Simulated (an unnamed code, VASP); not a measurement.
# KMgF3 in VASP and in the unnamed code

Contents of INCAR:

```
SYSTEM = KMgF3
PREC = Accurate ; ENCUT = 520
EDIFF = 1E-6 ; ISMEAR = 0
SIGMA = 0.01 ; LREAL = .False.
LASPH = .True. ; NELM = 100
ALGO = Normal ; ISIF = 2
LWAVE = .False. ; LCHARG = .False.
GGA = PE ; NBANDS = 24
```

The input KPOINTS:

```
Automatic mesh
0
Gamma
  6 6 6
  0 0 0
```

Contents of POSCAR:

```
KMgF3
1.0
    3.3787912572      0.0000000000      0.0000000000
    0.0000000000      3.3787912572      0.0000000000
    0.0000000000      0.0000000000      3.3787912572
K Mg F
1 1 3
Direct
    0.5000000000      0.5000000000      0.5000000000
    0.0000000000      0.0000000000      0.0000000000
    0.5000000000      0.0000000000      0.0000000000
    0.0000000000      0.5000000000      0.0000000000
    0.0000000000      0.0000000000      0.5000000000
```

Input for the unnamed code:

```yaml
crystal:
  lattice:
    - [3.3787912572, 0.0, 0.0]
    - [0.0, 3.3787912572, 0.0]
    - [0.0, 0.0, 3.3787912572]
  atoms:
    - { symbol: K, position: [0.5, 0.5, 0.5] }
    - { symbol: Mg, position: [0.0, 0.0, 0.0] }
    - { symbol: F, position: [0.5, 0.0, 0.0] }
    - { symbol: F, position: [0.0, 0.5, 0.0] }
    - { symbol: F, position: [0.0, 0.0, 0.5] }
scf:
  occupations: { method: fixed }
output:
  forces: true
  stress: true
  eigenvalues: true
hamiltonian:
  xc: pbe
basis:
  ecutwfc: 560
kpoints:
  mp_grid: { grid: [6, 6, 6] }
```

Alike in both runs: task single point; functional PBE; k mesh 6 × 6 × 6; no spin polarisation.

|  | VASP | unnamed code |
| --- | --- | --- |
| version | VASP 6.6.1 | unnamed code |
| potentials or method | VASP PAW PBE potentials, release 64 (K_sv, Mg, F) | scalar-relativistic, plane waves, PAW |
| plane-wave cutoff (eV) | 520 | 560 |
| occupations | gaussian, width 0.01 eV | fixed |
| valence electrons in the cell | 32 | 40 |

```tsv
	VASP	unnamed code	unnamed code less VASP
gap on the k mesh at the Fermi level (eV)	10.41	10.44	+0.031
least direct gap on the mesh (eV)	10.54	10.56	+0.025
```

VASP's potentials hold 32 valence electrons a cell and the unnamed code's 40, so a difference there can come from the potentials and not from the codes.

Run times:

|  | VASP | unnamed code |
| --- | --- | --- |
| wall time | not given | 1 s |
| run on | 1 core | 2 threads |
| processor | Intel Xeon 8259CL | Arm Neoverse V1 |
| launch command | `mpirun -np 1 vasp_std > vasp.out` | `dft run input.yaml --threads 2 --pin off --max-ram 6144MiB --backend cpu --events-out ev --progress --plain --runs-dir out` |

Each run was timed once on a host shared with other jobs, which can slow it. A time includes anything else that the run computed. The unnamed code was a development build. These times show the scale of the cost.
